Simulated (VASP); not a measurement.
Input of a VASP 6.6.1 run:

Contents of POSCAR:

```
Ru
1.0
    2.7588683749      0.0000000000      0.0000000000
   -1.3794341875      2.3892500984      0.0000000000
    0.0000000000      0.0000000000      4.3658801443
Ru
2
Direct
    0.6666666667      0.3333333333      0.7500000000
    0.3333333333      0.6666666667      0.2500000000
```

INCAR.step1

```
SYSTEM = Ru
PREC     = Accurate       ! precision mode
ENCUT    = 420            ! plane-wave cutoff, eV
EDIFF    = 1E-5           ! SCF threshold, eV
ISMEAR   = -1             ! smearing method
SIGMA    = 0.05           ! smearing width, eV
LREAL    = .FALSE.        ! projectors in reciprocal space
LASPH    = .TRUE.         ! aspherical terms in the spheres
NELM     = 120            ! most SCF steps
ALGO     = Normal         ! electronic algorithm
ISIF     = 2              ! what is computed and relaxed
LWAVE    = .TRUE.         ! write WAVECAR
LCHARG   = .FALSE.        ! write CHGCAR
NBANDS   = 23             ! bands
GGA      = PE             ! functional
GGA_COMPAT= .FALSE.
```

The input INCAR.step2:

```
SYSTEM = Ru
PREC     = Accurate       ! precision mode
ENCUT    = 420            ! plane-wave cutoff, eV
EDIFF    = 1E-6           ! SCF threshold, eV
ISMEAR   = -1             ! smearing method
SIGMA    = 0.05           ! smearing width, eV
LREAL    = .FALSE.        ! projectors in reciprocal space
LASPH    = .TRUE.         ! aspherical terms in the spheres
NELM     = 120            ! most SCF steps
ALGO     = Normal         ! electronic algorithm
ISIF     = 2              ! what is computed and relaxed
LWAVE    = .FALSE.        ! write WAVECAR
LCHARG   = .FALSE.        ! write CHGCAR
GGA      = B5             ! functional
LHFCALC  = .TRUE.         ! exact exchange
AEXX     = 0.5            ! exact-exchange fraction
ALDAX    = 0.5          
AGGAX    = 0.5          
AGGAC    = 1.0          
ALDAC    = 0.0          
PRECFOCK = Normal       
NBANDS   = 23             ! bands
ISTART   = 1            
GGA_COMPAT= .FALSE.
```

File KPOINTS:

```
regular mesh
0
G
  6 6 3
  0 0 0
```

Potentials or basis: VASP PAW PBE potentials, release 64 (Ru_sv).

Command:

```bash
$ cat potpaw_PBE.64/Ru_sv/POTCAR > POTCAR
$ cp INCAR.step1 INCAR
$ mpirun -np 1 vasp_std > vasp.out
$ cp INCAR.step2 INCAR
$ mpirun -np 1 vasp_std > vasp.out
```

Q: Estimate the band gap on the k mesh.

A: Zero (bands 16 and 17 overlap by 5.85 eV).

Q: Predict the pressure.

A: -26.5 GPa.

Stress tensor (GPa, compression positive):
```
-22.75   0.00   0.00
  0.00 -22.75   0.00
  0.00   0.00 -34.03
```

Caveat: the k points lie up to 0.48 Å⁻¹ apart, too coarse for converged energies and pressures of a metal; the PAW data sets were made with another functional, which shifts forces and pressure a little.

Time and hardware: the BHLYP single point behind this (2 atoms in its input) took 12 min of wall time on one MPI rank of Intel Xeon 6975P-C (Granite Rapids). The host was shared, so the time is rough.
